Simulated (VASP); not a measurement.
Runs of VASP 6.6.1 on RbCl. The structure is that of space group Fm-3m (No. 225), or close to it. The cells are those of the table. 

```tsv
level	potentials or basis	cell	smearing	gap on the mesh (eV)	pressure (GPa)
PBEsol+D3(BJ)	VASP PAW PBE potentials, release 64 (Rb_sv, Cl)	a = 4.536 Å, angles 60.0°, 2 atoms	fermi-dirac 0.05 eV	5.08	0.1
PBE	VASP PAW PBE potentials, release 64 (Rb_sv, Cl)	a = 4.630 Å, angles 60.0°, 2 atoms	gaussian 0.1 eV	5.05	(a)
PBEsol	VASP PAW PBE potentials, release 64 (Rb_sv, Cl)	a = 4.691 Å, angles 60.0°, 2 atoms	fermi-dirac 0.05 eV	4.78	-0.6
PBE	VASP PAW PBE potentials, release 64 (Rb_sv, Cl)	a = 4.568 Å, angles 60.0°, 2 atoms	fermi-dirac 0.05 eV	(b)	2.0
LDA	VASP PAW LDA potentials, release 64 (Rb_sv, Cl)	a = 4.568 Å, angles 60.0°, 2 atoms	fermi-dirac 0.05 eV	4.73	-0.7
RPBE	VASP PAW PBE potentials, release 64 (Rb_sv, Cl)	a = 4.630 Å, angles 60.0°, 2 atoms	gaussian 0.1 eV	5.40	2.6
LDA	VASP PAW LDA potentials, release 64 (Rb_sv, Cl)	a = 4.630 Å, angles 60.0°, 2 atoms	fermi-dirac 0.05 eV	4.60	-1.4
PBEsol	VASP PAW PBE potentials, release 64 (Rb_sv, Cl)	a = 4.599 Å, angles 60.0°, 2 atoms	fermi-dirac 0.05 eV	4.95	0.3
```

Alike in all rows: task single point; no spin polarisation; k mesh 7 × 7 × 7; cutoff (eV) 500.

Q: Estimate the missing entries.

A: (a) 1.2; (b) 5.18.

Caveats: the PAW data sets were made with another functional, which shifts forces and pressure a little (some runs).

A k mesh can miss the band edges, and the runs leave out spin-orbit coupling on Rb.

Wall times with 2 atoms in the input: PBEsol single point (2 runs), 14 to 15 s each; LDA single point (2 runs), 9.9 to 26 s each; PBEsol+D3(BJ) single point, 48 s; RPBE single point, 51 s; PBE single point (2 runs), 51 to 59 s each. They ran on one MPI rank of various AMD EPYC and Intel Xeon processors. Launch command: `mpirun -np 1 vasp_std > vasp.out`. Each time covers all that its run computed. The hosts were shared with other jobs, which can slow a run.
